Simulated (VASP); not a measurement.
A run of VASP 6.6.1 is set up as follows.

INCAR

```
SYSTEM = Ga16CuAs16
PREC = Accurate
ENCUT = 520
EDIFF = 1E-6
ISMEAR = -1
SIGMA = 0.01
LREAL = Auto
LASPH = .TRUE.
NELM = 200
ALGO = Normal
ISIF = 2
LWAVE = .FALSE.
LCHARG = .FALSE.
ISPIN = 2
MAGMOM = 0.03 0.03 0.03 0.03 0.03 0.03 0.03 0.03 0.03 0.03 0.03 0.03 0.03 0.03 0.03 0.03 0.03 0.03 0.03 0.03 0.03 0.03 0.03 0.03 0.03 0.03 0.03 0.03 0.03 0.03 0.03 0.03 0.03
LORBIT = 11
NUPDOWN = 1.0
LMAXMIX = 4
GGA = PE
NBANDS = 176
GGA_COMPAT = .FALSE.
```

File KPOINTS:

```
Automatic mesh
0
G
  1 1 1
  0 0 0
```

The input POSCAR:

```
Ga16CuAs16
1.0
   -5.6649742000      5.6649742000     -5.6649742000
    5.6649742000      5.6649742000      5.6649742000
    5.6649742000     -5.6649742000     -5.6649742000
Ga As Cu
16 16 1
Direct
   -0.0014437842     -0.0002696394     -0.0032112238
   -0.0007631985      0.2526478408      0.7440238651
    0.0003573714      0.5007981325      0.4977662564
    0.0005165072      0.7533141987      0.2445717229
    0.2502243523     -0.0014647022      0.7432303928
    0.2479525856      0.2488562966      0.4942284644
    0.2424432930      0.5012954869      0.2461806446
    0.2476874475      0.7495498391     -0.0065579292
    0.4996450822      0.0026041601      0.4986727036
    0.4995729725      0.2425432935      0.2435620095
    0.4997823291      0.5001000711     -0.0110598915
    0.4996760621      0.7534059025      0.7470816019
    0.7521539110      0.0018518178      0.2457411015
    0.7493261840      0.2481817128     -0.0073339257
    0.7516776511      0.5005774784      0.7460311117
    0.7569795287      0.7587234025      0.5031442156
    0.0039079613      0.0052840488      0.7496656384
    0.0000395412      0.2509284155      0.4949621836
   -0.0044416795      0.5011775694      0.2455331571
   -0.0003303634      0.7505358983     -0.0053896097
    0.2490809226      0.0007278056      0.4948274963
    0.2492100494      0.2500172905      0.2452078246
    0.2489666237      0.5008089887     -0.0048514784
    0.2493678612      0.7503039467      0.7454551161
    0.4998722677     -0.0031549129      0.2459605200
    0.4997595576      0.2483131344     -0.0073143316
    0.4998522323      0.5010723615      0.7423299474
    0.4997579689      0.7524831269      0.4971096779
    0.7498759659      0.0007218921     -0.0041865151
    0.7504388105      0.2512240038      0.7453213114
    0.7497695223      0.5005756249      0.4955445340
    0.7507237191      0.7516879777      0.2457505455
    0.4994919483      0.5003129582      0.2467649367
```

Potentials or basis: VASP PAW PBE potentials, release 64 (Ga_d, As, Cu).

Run with:

```console
$ cat potpaw_PBE.64/Ga_d/POTCAR potpaw_PBE.64/As/POTCAR potpaw_PBE.64/Cu/POTCAR > POTCAR
$ mpirun -np 1 vasp_gam > vasp.out
```

**Question.** Estimate the largest force.

**Answer.** 0.011 eV/Å.

**Question.** What does it give for the pressure?

**Answer.** 5.3 GPa.

Forces in eV/Å, atoms in the order of the input:
```
Ga  -0.003  0.000 -0.008
Ga   0.000 -0.003  0.003
Ga  -0.002 -0.004 -0.003
Ga   0.000  0.003 -0.002
Ga   0.002  0.008 -0.003
Ga   0.006 -0.003  0.006
Ga   0.004  0.001  0.005
Ga  -0.007 -0.004  0.004
Ga  -0.005  0.003 -0.001
Ga   0.002 -0.005 -0.005
Ga  -0.002  0.002  0.000
Ga  -0.001  0.001 -0.001
Ga  -0.006  0.004 -0.003
Ga   0.002 -0.006  0.008
Ga   0.007  0.005 -0.002
Ga   0.003  0.004  0.001
As   0.000  0.002 -0.006
As   0.004  0.003 -0.001
As   0.003 -0.006 -0.002
As   0.003 -0.001  0.005
As  -0.006 -0.003  0.000
As   0.002  0.002  0.000
As  -0.002  0.003  0.007
As   0.000  0.001  0.006
As  -0.010 -0.003 -0.002
As   0.002 -0.003 -0.007
As   0.007 -0.004 -0.004
As   0.001 -0.005 -0.001
As  -0.004  0.003  0.003
As  -0.002  0.002  0.000
As  -0.003  0.000  0.002
As  -0.003  0.007  0.004
Cu   0.011 -0.001 -0.003
```

Caveat: the k points lie up to 0.78 Å⁻¹ apart; the total moment is fixed, so each spin has its own Fermi level and the state may be an excited one.

The PBE single point behind this (33 atoms in its input) needed 13 min on one MPI rank of Intel Xeon Platinum 8259CL (Skylake/Cascade Lake). The host was shared with other jobs, which can slow a run.
